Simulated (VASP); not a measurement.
# InAs (P1) in VASP: single point with r2SCAN

Aim: the single point of InAs with r2SCAN.

Everything below comes from runs of VASP 6.6.1. Logs are shortened: lines on timing, memory, paths and dates and some standing lists are left out, and cuts for length are marked.

### 1 The cell of the first run

The typed cell holds 16 atoms: a = 8.656 Å, b = 8.656 Å, c = 8.656 Å, α = 60.00°, β = 60.00°, γ = 60.00°.

### 2 Single point, r2SCAN

File POSCAR:

```
InAs
1.0
    0.0000000000      6.1204360000      6.1204360000
    6.1204360000      0.0000000000      6.1204360000
    6.1204360000      6.1204360000      0.0000000000
In As
8 8
Direct
   -0.0056188807     -0.0037134609      0.0015281591
    0.0004690025      0.0015507882      0.5015071639
    0.0030059950      0.5003867372     -0.0014141149
   -0.0024124915      0.5031583534      0.5000038396
    0.4992489097     -0.0001488456     -0.0020857991
    0.4984242136      0.0056353011      0.5000371706
    0.4957279187      0.5003427860     -0.0027659794
    0.5069396200      0.4990235173      0.4941544197
    0.1177908731      0.1241737517      0.1249580095
    0.1248820345      0.1216316125      0.6301623773
    0.1257166156      0.6292292739      0.1254141862
    0.1234007675      0.6261321089      0.6267992182
    0.6230782415      0.1252128933      0.1306527019
    0.6236731337      0.1249882361      0.6196178671
    0.6249505754      0.6246473290      0.1202056520
    0.6303117948      0.6272727956      0.6198185881
```

File INCAR.step1:

```
SYSTEM = InAs
  ALGO = Normal
  EDIFF = 1E-4
  ENCUT = 520
  GGA = PE
  ISMEAR = -1
  LASPH = .True.
  LCHARG = .False.
  LREAL = Auto
  LWAVE = .True.
  NBANDS = 86
  NELM = 80
  PREC = Accurate
  SIGMA = 0.02
```

File INCAR.step2:

```
SYSTEM = InAs
  ALGO = Normal
  EDIFF = 1E-7
  ENCUT = 520
  ISIF = 2
  ISMEAR = -1
  ISTART = 1
  LASPH = .True.
  LCHARG = .False.
  LMIXTAU = .True.
  LREAL = Auto
  LWAVE = .False.
  METAGGA = R2SCAN
  NBANDS = 86
  NELM = 80
  PREC = Accurate
  SIGMA = 0.02
```

File KPOINTS:

```
k-points
0
Gamma
  2 2 2
  0 0 0
```

Potentials or basis: VASP PAW PBE potentials, release 64 (In_d, As).

Run with:

```
> cat potpaw_PBE.64/In_d/POTCAR potpaw_PBE.64/As/POTCAR > POTCAR
> cp INCAR.step1 INCAR
> mpirun -np 1 vasp_std > vasp.out
> cp INCAR.step2 INCAR
> mpirun -np 1 vasp_std > vasp.out
```

OUTCAR:

```text
SYSTEM = InAs
   EDIFF = 1E-7
   ENCUT = 520
   ISIF = 2
   ISMEAR = -1
   ISTART = 1
   LASPH = .True.
   LREAL = Auto
   METAGGA = R2SCAN
   NELM = 80
   PREC = Accurate

 ion  position               nearest neighbor table
   1  0.994  0.996  0.002-  11 2.60  13 2.63  10 2.63   9 2.65
   2  0.000  0.002  0.502-  10 2.64  12 2.65   9 2.66  14 2.66
   3  0.003  0.500  0.999-  12 2.63   9 2.66  15 2.67  11 2.67
   4  0.998  0.503  0.500-  16 2.60  11 2.65  12 2.65  10 2.70
   5  0.499  1.000  0.998-  15 2.65  14 2.67   9 2.70  13 2.70
   6  0.498  0.006  0.500-  14 2.57  13 2.61  10 2.64  16 2.67
[... 8 lines left out ...]
  15  0.625  0.625  0.120-   8 2.64   5 2.65   7 2.66   3 2.67
  16  0.630  0.627  0.620-   4 2.60   8 2.67   7 2.67   6 2.67

  LATTYP: Found a face centered cubic cell.
 ALAT       =    12.2408720000

  Lattice vectors:

 A1 = (   0.0000000000,   6.1204360000,   6.1204360000)
 A2 = (   6.1204360000,   0.0000000000,   6.1204360000)
 A3 = (   6.1204360000,   6.1204360000,   0.0000000000)

Analysis of symmetry for initial positions (statically):
=====================================================================
 Subroutine PRICEL returns:
 Original cell was already a primitive cell.

 Routine SETGRP: Setting up the symmetry group for a
 face centered cubic supercell.

 Subroutine GETGRP returns: Found  1 space group operations
 (whereof  1 operations were pure point group operations)
 out of a pool of 48 trial point group operations.

The static configuration has the point symmetry C_1 .

Analysis of symmetry for dynamics (positions and initial velocities):
=====================================================================
 Subroutine PRICEL returns:
 Original cell was already a primitive cell.

 Routine SETGRP: Setting up the symmetry group for a
 face centered cubic supercell.

 Subroutine GETGRP returns: Found  1 space group operations
 (whereof  1 operations were pure point group operations)
 out of a pool of 48 trial point group operations.

The dynamic configuration has the point symmetry C_1 .

 Subroutine INISYM returns: Found  1 space group operations
 (whereof  1 operations are pure point group operations),
 and found     1 'primitive' translations

----------------------------------------------------------------------------------------

                                     Primitive cell

  volume of cell :     458.5398

  direct lattice vectors                    reciprocal lattice vectors
     0.000000000  6.120436000  6.120436000    -0.081693526  0.081693526  0.081693526
     6.120436000  0.000000000  6.120436000     0.081693526 -0.081693526  0.081693526
     6.120436000  6.120436000  0.000000000     0.081693526  0.081693526 -0.081693526

  length of vectors
     8.655603599  8.655603599  8.655603599     0.141497338  0.141497338  0.141497338

  position of ions in fractional coordinates (direct lattice)
     0.994381119  0.996286539  0.001528159
     0.000469002  0.001550788  0.501507164
     0.003005995  0.500386737  0.998585885
     0.997587508  0.503158353  0.500003840
     0.499248910  0.999851154  0.997914201
     0.498424214  0.005635301  0.500037171
[... 8 lines left out ...]
     0.624950575  0.624647329  0.120205652
     0.630311795  0.627272796  0.619818588

  ion indices of the primitive-cell ions
   primitive index   ion index
                 1           1
                 2           2
                 3           3
                 4           4
                 5           5
                 6           6
[... 8 lines left out ...]
                15          15
                16          16

----------------------------------------------------------------------------------------

 KPOINTS: k-points

Automatic generation of k-mesh.
 Grid dimensions read from file:
 generate k-points for:    2    2    2

 Generating k-lattice:

  Cartesian coordinates                     Fractional coordinates (reciprocal lattice)
    -0.040846763  0.040846763  0.040846763     0.500000000  0.000000000  0.000000000
     0.040846763 -0.040846763  0.040846763     0.000000000  0.500000000  0.000000000
     0.040846763  0.040846763 -0.040846763     0.000000000  0.000000000  0.500000000

  Length of vectors
     0.070748669  0.070748669  0.070748669

  Shift w.r.t. Gamma in fractional coordinates (k-lattice)
     0.000000000  0.000000000  0.000000000

 Subroutine IBZKPT returns following result:
 ===========================================

 Found      8 irreducible k-points:

 Following reciprocal coordinates:
            Coordinates               Weight
  0.000000  0.000000  0.000000      1.000000
  0.500000  0.000000  0.000000      1.000000
  0.000000  0.500000  0.000000      1.000000
  0.000000  0.000000  0.500000      1.000000
  0.500000  0.500000  0.500000      1.000000
  0.500000  0.500000  0.000000      1.000000
  0.000000  0.500000  0.500000      1.000000
  0.500000  0.000000  0.500000      1.000000
   k-points           NKPTS =      8   k-points in BZ     NKDIM =      8   number of bands    NBANDS=     86
   number of dos      NEDOS =    301   number of ions     NIONS =     16
   total plane-waves  NPLWV = 262144
   dimension x,y,z NGX =    64 NGY =   64 NGZ =   64
   dimension x,y,z NGXF=   128 NGYF=  128 NGZF=  128
   ions per type =               8   8
   NGX,Y,Z   is equivalent  to a cutoff of  12.29, 12.29, 12.29 a.u.
   NGXF,Y,Z  is equivalent  to a cutoff of  24.58, 24.58, 24.58 a.u.
 SYSTEM =  InAs
   PREC   = accura    normal or accurate (medium, high low for compatibility)
   ISTART =      1    job   : 0-new  1-cont  2-samecut
   ICHARG =      0    charge: 1-file 2-atom 10-const
   ISPIN  =      1    spin polarized calculation?
   LNONCOLLINEAR =      F non collinear calculations
   LSORBIT =      F    spin-orbit coupling
   LASPH  =      T    aspherical Exc in radial PAW
   ENCUT  =  520.0 eV  38.22 Ry    6.18 a.u.  16.09 16.09 16.09*2*pi/ulx,y,z
   NELM   =     80;   NELMIN=  2; NELMDL=  0     # of ELM steps
   EDIFF  = 0.1E-06   stopping-criterion for ELM
   LREAL  =      T    real-space projection
   EDIFFG = 0.1E-05   stopping-criterion for IOM
   NSW    =      0    number of steps for IOM
   IBRION =     -1    ionic relax: 0-MD 1-quasi-New 2-CG
   NFREE  =      0    steps in history (QN), initial steepest desc. (CG)
   ISIF   =      2    stress and relaxation
   ISYM   =      2    0-nonsym 1-usesym 2-fastsym
   POTIM  = 0.5000    time-step for ionic-motion
   TEBEG  =    0.0;   TEEND  =   0.0 temperature during run
   PSTRESS=    0.0 pullay stress
   NELECT =     144.0000    total number of electrons
   NUPDOWN=      -1.0000    fix difference up-down
   EMIN   =  10.00;   EMAX   =-10.00  energy-range for DOS
   EFERMI =   0.00;   METHOD = LEGACY
   ISMEAR =    -1;   SIGMA  =   0.02  broadening in eV -4-tet -1-fermi 0-gaus
   EFERMI_NEDOS =   21; number of points for ismear=-14 and -15
   IALGO  =     38    algorithm
   IMIX   =      4    mixing-type and parameters
     AMIX     =   0.40;   BMIX     =  1.00
     AMIX_MAG =   1.60;   BMIX_MAG =  1.00
  volume/ion in A,a.u.               =      28.66       193.40
  Fermi-wavevector in a.u.,A,eV,Ry     =   1.112765  2.102820 16.847347  1.238245
  Thomas-Fermi vector in A             =   2.249342
   LORBIT       =      0    0 simple, 1 ext, 2 COOP (PROOUT), +10 PAW based schemes
   METAGGA = R2SCAN    functional components
   LHFCALC =     F    Hartree Fock is set to
   AEXX    =    0.0000 exact exchange contribution
   IVDW    =     0    specifies the selected vdW correction
   LEPSILON=     F    determine dielectric tensor
   LRPA    =     F    only Hartree local field effects (RPA)
 non-spin polarized calculation
  energy-cutoff  :      520.00
  volume of cell :      458.54
 maximum number of plane-waves:     12390
   NGX = 33   NGY = 33   NGZ = 33

 number of electron     144.0000001 magnetization

 Free energy of the ion-electron system (eV)
  ---------------------------------------------------
  ext. energy  EPLUGINS =         0.00000000
  ---------------------------------------------------
  free energy    TOTEN  =      -303.38142916 eV

  energy without entropy =     -303.37134372  energy(sigma->0) =     -303.37638644

 E-fermi :   3.9865     XC(G=0):  -9.4767

 val. band max:        3.9855687283   @ k =   0.0000   0.0000   0.0000
 cond. band min:       5.1300946200   @ k =   0.0000   0.0000   0.0000
 fundamental gap:      1.1445258917
 Fermi energy:         3.9864615168

 k-point     1 :       0.0000    0.0000    0.0000
  band No.  band energies     occupation
      1     -11.0812      2.00000
      2     -11.0665      2.00000
      3     -11.0595      2.00000
      4     -11.0297      2.00000
      5     -10.9933      2.00000
      6     -10.9861      2.00000
[... 76 lines left out ...]
     83       6.3246      0.00000
     84       8.1629      0.00000

 k-point     2 :       0.5000    0.0000    0.0000
  band No.  band energies     occupation
      1     -11.0546      2.00000
      2     -11.0527      2.00000
      3     -11.0434      2.00000
      4     -11.0278      2.00000
      5     -11.0069      2.00000
      6     -10.9903      2.00000
[... 76 lines left out ...]
     83       8.3980      0.00000
     84       8.4458      0.00000

 k-point     3 :       0.0000    0.5000    0.0000
  band No.  band energies     occupation
      1     -11.0564      2.00000
      2     -11.0534      2.00000
      3     -11.0420      2.00000
      4     -11.0279      2.00000
      5     -11.0063      2.00000
      6     -10.9915      2.00000
[... 76 lines left out ...]
     83       8.4147      0.00000
     84       8.4625      0.00000

 k-point     4 :       0.0000    0.0000    0.5000
  band No.  band energies     occupation
      1     -11.0596      2.00000
      2     -11.0481      2.00000
      3     -11.0405      2.00000
      4     -11.0329      2.00000
      5     -11.0038      2.00000
      6     -10.9913      2.00000
[... 76 lines left out ...]
     83       8.4047      0.00000
     84       8.4491      0.00000

 k-point     5 :       0.5000    0.5000    0.5000
  band No.  band energies     occupation
      1     -11.0640      2.00000
      2     -11.0523      2.00000
      3     -11.0440      2.00000
      4     -11.0273      2.00000
      5     -10.9888      2.00000
      6     -10.9872      2.00000
[... 76 lines left out ...]
     83       8.3527      0.00000
     84       8.4990      0.00000

 k-point     6 :       0.5000    0.5000    0.0000
  band No.  band energies     occupation
      1     -11.0616      2.00000
      2     -11.0431      2.00000
      3     -11.0313      2.00000
      4     -11.0234      2.00000
      5     -10.9931      2.00000
      6     -10.9806      2.00000
[... 76 lines left out ...]
     83       8.4751      0.00000
     84       8.5260      0.00000

 k-point     7 :       0.0000    0.5000    0.5000
  band No.  band energies     occupation
      1     -11.0573      2.00000
      2     -11.0479      2.00000
      3     -11.0362      2.00000
      4     -11.0155      2.00000
      5     -10.9953      2.00000
      6     -10.9780      2.00000
[... 76 lines left out ...]
     83       8.4585      0.00000
     84       8.5095      0.00000

 k-point     8 :       0.5000    0.0000    0.5000
  band No.  band energies     occupation
      1     -11.0568      2.00000
      2     -11.0506      2.00000
      3     -11.0312      2.00000
      4     -11.0222      2.00000
      5     -10.9938      2.00000
      6     -10.9800      2.00000
[... 76 lines left out ...]
     83       8.4964      0.00000
     84       8.5178      0.00000
 [bands above 84 left out]

------------------------ aborting loop because EDIFF is reached ----------------------------------------

  FORCE on cell =-STRESS in cart. coord.  units (eV):
  Direction    XX          YY          ZZ          XY          YZ          ZX
  --------------------------------------------------------------------------------------
  -------------------------------------------------------------------------------------
  Total        0.2905994      0.3641757      0.2719524      0.1697810     -0.0569642     -0.2003331
  in kB        1.0153792      1.2724609      0.9502249      0.5932291     -0.1990377     -0.6999809
  external PRESSURE =       1.0793550 kB  Pullay stress =       0.0000000 kB

 VOLUME and BASIS-vectors are now :
 -----------------------------------------------------------------------------
  energy-cutoff  :      520.00
  volume of cell :      458.54
      direct lattice vectors                 reciprocal lattice vectors
     0.000000000  6.120436000  6.120436000    -0.081693526  0.081693526  0.081693526
     6.120436000  0.000000000  6.120436000     0.081693526 -0.081693526  0.081693526
     6.120436000  6.120436000  0.000000000     0.081693526  0.081693526 -0.081693526

 POSITION                                       TOTAL-FORCE (eV/Angst)
 -----------------------------------------------------------------------------------
      6.10706      6.09540     12.18375         0.232867      0.000330      0.253719
      3.07893      3.07231      0.01236        -0.151402     -0.096584     -0.033107
      9.17437      6.13018      3.08098         0.075282      0.014009     -0.159203
      6.13979      9.16591      9.18522        -0.174823      0.371403      0.059695
     12.22720      9.16329      9.17515         0.195693     -0.053740     -0.054047
      3.09494      6.11102      3.08506        -0.243907     -0.039177     -0.414756
[... 8 lines left out ...]
      4.55882      4.56068      7.64808        -0.004705      0.050605      0.095857
      7.63274      7.65134      7.69697         0.210906     -0.250224     -0.343458
 -----------------------------------------------------------------------------------
    total drift:                                0.035115      0.016450      0.017325

  FREE ENERGIE OF THE ION-ELECTRON SYSTEM (eV)
  ---------------------------------------------------
  free  energy   TOTEN  =      -303.3814291647 eV

  energy  without entropy=     -303.3713437234  energy(sigma->0) =     -303.37638644
```

Run time: 26 min. Hardware: 1 thread of Intel Xeon 6975P-C (Granite Rapids), shared host; peak memory 0.73 GiB.

Results:

| Quantity | Value |
| --- | --- |
| Free energy | -303.3814 eV |
| Pressure | 0.1 GPa |
| Largest force | 0.671 eV/Å |

Forces on the atoms (eV/Å):
```
In   0.233  0.000  0.254
In  -0.151 -0.097 -0.033
In   0.075  0.014 -0.159
In  -0.175  0.371  0.060
In   0.196 -0.054 -0.054
In  -0.244 -0.039 -0.415
In  -0.140  0.167  0.273
In   0.247 -0.184 -0.094
As   0.014  0.263  0.268
As   0.079 -0.299  0.196
As  -0.245 -0.017 -0.439
As  -0.234  0.103  0.249
As  -0.267 -0.499 -0.112
As   0.407  0.470  0.253
As  -0.005  0.051  0.096
As   0.211 -0.250 -0.343
```

Levels at points of the mesh, in eV from the Fermi level:
```csv
k point,band 70,band 71,band 72,band 73,band 74,band 75
"(0.00, 0.00, 0.00)",-0.05,-0.03,-0.02,0.00,1.14,1.17
"(0.50, 0.00, 0.00)",-0.59,-0.58,-0.56,1.44,1.46,2.41
"(0.00, 0.50, 0.00)",-0.59,-0.57,-0.55,1.42,1.47,2.40
"(0.00, 0.00, 0.50)",-0.60,-0.55,-0.54,1.45,1.47,2.46
"(0.50, 0.50, 0.50)",-0.61,-0.57,-0.48,1.35,1.56,2.37
"(0.50, 0.50, 0.00)",-1.06,-1.02,-0.98,2.47,2.52,2.76
"(0.00, 0.50, 0.50)",-1.07,-1.03,-0.99,2.49,2.52,2.78
"(0.50, 0.00, 0.50)",-1.04,-1.03,-0.99,2.47,2.52,2.78
```

Caveat: the k points lie up to 0.44 Å⁻¹ apart; the PAW data sets were made with another functional, which shifts forces and pressure a little; spin-orbit coupling is left out, which moves the levels of the heavy elements.
